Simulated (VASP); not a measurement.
A run of VASP 6.6.1:

File INCAR:

```
SYSTEM = CdI2
  PREC = Accurate
  ENCUT = 500
  EDIFF = 1E-7
  ISMEAR = 0
  SIGMA = 0.05
  LREAL = .FALSE.
  LASPH = .TRUE.
  NELM = 120
  ALGO = Normal
  ISIF = 3
  LWAVE = .FALSE.
  LCHARG = .FALSE.
  GGA = PE
  IBRION = 2
  NSW = 50
  EDIFFG = -0.01
  GGA_COMPAT = .FALSE.
  NELMIN = 4
```

The input KPOINTS:

```
Automatic mesh
0
G
  10 10 6
  0 0 0
```

POSCAR

```
CdI2
1.0
    4.3297118354      0.0000000000      0.0000000000
   -2.1648559177      3.7496404406      0.0000000000
    0.0000000000      0.0000000000      7.8151330911
Cd I
1 2
Direct
    0.0000000000      0.0000000000      0.0000000000
    0.3333333333      0.6666666667      0.2199462801
    0.6666666667      0.3333333333      0.7800537199
```

Potentials or basis: VASP PAW PBE potentials, release 64 (Cd, I).

Launch:

```sh
$ cat potpaw_PBE.64/Cd/POTCAR potpaw_PBE.64/I/POTCAR > POTCAR
$ mpirun -np 1 vasp_std > vasp.out
```

Hardware: 1 thread of Oxide Virtual Turin-like Processor, on a shared host.

Task: How long does it take, and how much memory?

Result: Wall time 4.9 min on 1 thread of Oxide Virtual Turin-like Processor, with other jobs on the host, peak memory 0.3 GiB. Counts: scf iterations 22, k points 72, ion steps 2.
